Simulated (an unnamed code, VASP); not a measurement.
**Two plane-wave programs on Al3BN2**

The input INCAR:

```
  PREC = Accurate
  ENCUT = 600
  EDIFF = 1E-7
  ISMEAR = 0
  SIGMA = 0.15
  LREAL = False
  LASPH = True
  NELM = 120
  ALGO = Normal
  ISIF = 3
  LWAVE = False
  LCHARG = False
  GGA = PE
  IBRION = 2
  NSW = 36
  EDIFFG = -0.08
  GGA_COMPAT = False
  NELMIN = 4
```

File KPOINTS:

```
Automatic mesh
0
Gamma
  4 4 2
```

POSCAR

```
Al3BN2
1.0
    3.7040590100      0.0000000000      0.0000000000
   -1.8520295100      3.2078092000      0.0000000000
    0.0000000000      0.0000000000      6.2867491300
Al B N
3 1 2
Direct
    0.3333333300      0.6666666700      0.0000000000
    0.6666666700      0.3333333300      0.0000000000
    0.0000000000      0.0000000000      0.0000000000
    0.0000000000      0.0000000000      0.5000000000
    0.0000000000      0.0000000000      0.2787058200
    0.0000000000      0.0000000000      0.7212941800
```

Input for the unnamed code:

```yaml
crystal:
  lattice:
    - [3.70405901, 0.0, 0.0]
    - [-1.85202951, 3.2078092, 0.0]
    - [0.0, 0.0, 6.28674913]
  atoms:
    - { symbol: Al, position: [0.33333333, 0.66666667, 0.0] }
    - { symbol: Al, position: [0.66666667, 0.33333333, 0.0] }
    - { symbol: Al, position: [0.0, 0.0, 0.0] }
    - { symbol: B, position: [0.0, 0.0, 0.5] }
    - { symbol: "N", position: [0.0, 0.0, 0.27870582] }
    - { symbol: "N", position: [0.0, 0.0, 0.72129418] }
basis:
  ecutwfc: 420
kpoints:
  mp_grid: { grid: [4, 4, 2] }
hamiltonian:
  xc: pbe
scf:
  occupations: { method: gaussian, width: 0.15 }
  lower_state_search: "off"
output:
  forces: true
  stress: true
  eigenvalues: true
relax:
  adjacent_minimum: "off"
  f_tol: 0.08
  max_steps: 16
  cell: { stress_tol: 0.8 }
```

Alike in both runs: task relaxation of cell and atoms; functional PBE; k mesh 4 × 4 × 2; occupations gaussian, width 0.15 eV; no spin polarisation.

|  | VASP | unnamed code |
| --- | --- | --- |
| version | VASP 6.6.1 | unnamed code |
| potentials or method | VASP PAW PBE potentials, release 64 (Al, B, N), cutoff 600 eV | scalar-relativistic, plane waves, PAW |
| valence electrons in the cell | 22 | 22 |

```csv
,VASP,unnamed code,unnamed code less VASP
"gap on the k mesh at the Fermi level, each at its own relaxed structure (eV)",none,none,-
relaxed volume (Å³/atom),19.78,20.46,+0.684
relaxed cell length with the largest relative difference (Å),4.701,4.786,+0.0857
```

A gap of «none» marks a metal or a gap that the smearing closes.

The k mesh is coarse, so the values compare programs but aren't converged. Noted on VASP's run: the volume moved by over 15 %.

Cost of the runs:

|  | unnamed code | VASP |
| --- | --- | --- |
| wall time | 27 s | not given |
| run on | 1 thread | 1 core |
| processor | Intel Xeon at 2.5 GHz (Skylake/Cascade Lake) | AMD EPYC 9R45 (Zen 5) |
| launch command | `dft run input.yaml --threads 1 --pin off --max-ram 2560MiB --backend cpu --events-out ev --progress --plain --runs-dir out` | `mpirun -np 1 vasp_std > vasp.out` |

Each run was timed once on a host shared with other jobs, which can slow it. The unnamed code's time covers its whole relaxation, of 11 steps. The unnamed code was a development build. These times show the scale of the cost.
